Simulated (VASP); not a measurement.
Li2RhN2, 5 atoms in the cell. It takes space group P-3m1 (No. 164, trigonal). Conventional cell: a = 3.221 Å, b = 3.221 Å, c = 5.076 Å, α = 90.00°, β = 90.00°, γ = 120.00°. Li (site symmetry 3m) has 4 N at 2.00 to 2.21 Å and 3 Li at 2.38 Å and 3 Rh at 2.59 Å within 2.7 Å. Within 2.8 Å of Rh (site symmetry -3m) lie 6 N at 2.14 Å and 6 Li at 2.59 Å. Within 2.7 Å of N (site symmetry 3m) lie 4 Li at 2.00 to 2.21 Å and 3 Rh at 2.14 Å. 

```yaml
Program: VASP 6.6.1
Task: single point
Functional: RPBE
Potentials_or_basis: VASP PAW PBE potentials, release 64 (Li_sv, Rh_pv, N)
Cutoff: 750 eV
k_mesh: 3 × 1 × 5
Occupations: gaussian, width 0.1 eV
Spin: no spin polarisation
Dipole_correction: no
Further_INCAR_settings: ALGO = Normal; EDIFF = 1e-06; NBANDS = 24; ISYM = 0
```

Potentials or basis: VASP PAW PBE potentials, release 64 (Li_sv, Rh_pv, N).

Launch:

```console
$ cat potpaw_PBE.64/Li_sv/POTCAR potpaw_PBE.64/Rh_pv/POTCAR potpaw_PBE.64/N/POTCAR > POTCAR
$ mpirun -np 1 vasp_std > vasp.out
```

Hardware: 1 thread of Intel(R) Xeon(R) Processor (Emerald Rapids), with other jobs on the host.

Problem. How long does it take, and how much memory?

Solution. Run time: 25 s on 1 thread of Intel(R) Xeon(R) Processor (Emerald Rapids), on a shared host, peak memory 0.2 GiB. Counts: scf iterations 15, k points 8.
